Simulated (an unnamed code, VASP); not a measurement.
## Ba: VASP beside the unnamed code

Contents of INCAR:

```
SYSTEM = Ba
PREC     = Accurate       ! precision mode
ENCUT    = 520            ! plane-wave cutoff, eV
EDIFF    = 1E-6           ! SCF threshold, eV
ISMEAR   = 0              ! smearing method
SIGMA    = 0.1            ! smearing width, eV
LREAL    = .False.        ! projectors in reciprocal space
LASPH    = .True.         ! aspherical terms in the spheres
NELM     = 60             ! most SCF steps
ALGO     = Fast           ! electronic algorithm
ISIF     = 2              ! what is computed and relaxed
LWAVE    = .False.        ! write WAVECAR
LCHARG   = .False.        ! write CHGCAR
GGA      = PE             ! functional
NBANDS   = 39             ! bands
```

Contents of KPOINTS:

```
Automatic mesh
0
Gamma
  4 2 4
  0 0 0
```

The input POSCAR:

```
Ba
1.0
    7.4983895073      0.0000000000      0.0000000000
    0.0000000000      8.1501652893      0.0000000000
   -3.3634360927      0.0000000000      7.4146559082
Ba
6
Direct
    0.0000000000      0.0000000000      0.0000000000
    0.0000000000      0.5000000000      0.5000000000
    0.4250000000      0.3600000000      0.2650000000
    0.5750000000      0.8600000000      0.2350000000
    0.5750000000      0.6400000000      0.7350000000
    0.4250000000      0.1400000000      0.7650000000
```

Input for the unnamed code:

```yaml
crystal:
  lattice:
    - [7.4983895073, 0.0, 0.0]
    - [0.0, 8.1501652893, 0.0]
    - [-3.3634360927, 0.0, 7.4146559082]
  atoms:
    - { symbol: Ba, position: [0.0, 0.0, 0.0] }
    - { symbol: Ba, position: [0.0, 0.5, 0.5] }
    - { symbol: Ba, position: [0.425, 0.36, 0.265] }
    - { symbol: Ba, position: [0.575, 0.86, 0.235] }
    - { symbol: Ba, position: [0.575, 0.64, 0.735] }
    - { symbol: Ba, position: [0.425, 0.14, 0.765] }
basis:
  ecutwfc: 420
kpoints:
  mp_grid: { grid: [4, 2, 4] }
hamiltonian:
  xc: pbe
scf:
  occupations: { method: gaussian, width: 0.1 }
  lower_state_search: "off"
output:
  forces: true
  stress: true
  eigenvalues: true
```

Alike in both runs: task single point; functional PBE; k mesh 4 × 2 × 4; occupations gaussian, width 0.1 eV; no spin polarisation.

|  | VASP | unnamed code |
| --- | --- | --- |
| version | VASP 6.6.1 | unnamed code |
| potentials or method | VASP PAW PBE potentials, release 64 (Ba_sv) | scalar-relativistic, plane waves, PAW |
| plane-wave cutoff (eV) | 520 | 420 |
| valence electrons in the cell | 60 | 60 |

The unnamed code gave:

| Quantity | Value |
| --- | --- |
| gap on the k mesh at the Fermi level (eV) | none |
| pressure (GPa) | -0.3 |
| traceless stress, the component that is largest in VASP (GPa) | -0.89 |
| rms of the force components (eV/Å) | 0.164 |

**Question.** Which values does VASP return?

**Answer.** gap on the k mesh at the Fermi level (eV): none; pressure (GPa): -0.2; traceless stress, the component that is largest in VASP (GPa): -0.89; rms of the force components (eV/Å): 0.167.

Atom by atom the forces differ by 0.003 eV/Å (rms over components). A gap of «none» marks a metal or a gap that the smearing closes. The functional is the same, so the differences come from potentials, cutoffs and numerics.

The k mesh is coarse, so the values compare programs but aren't converged. Neither program's run includes spin-orbit coupling.
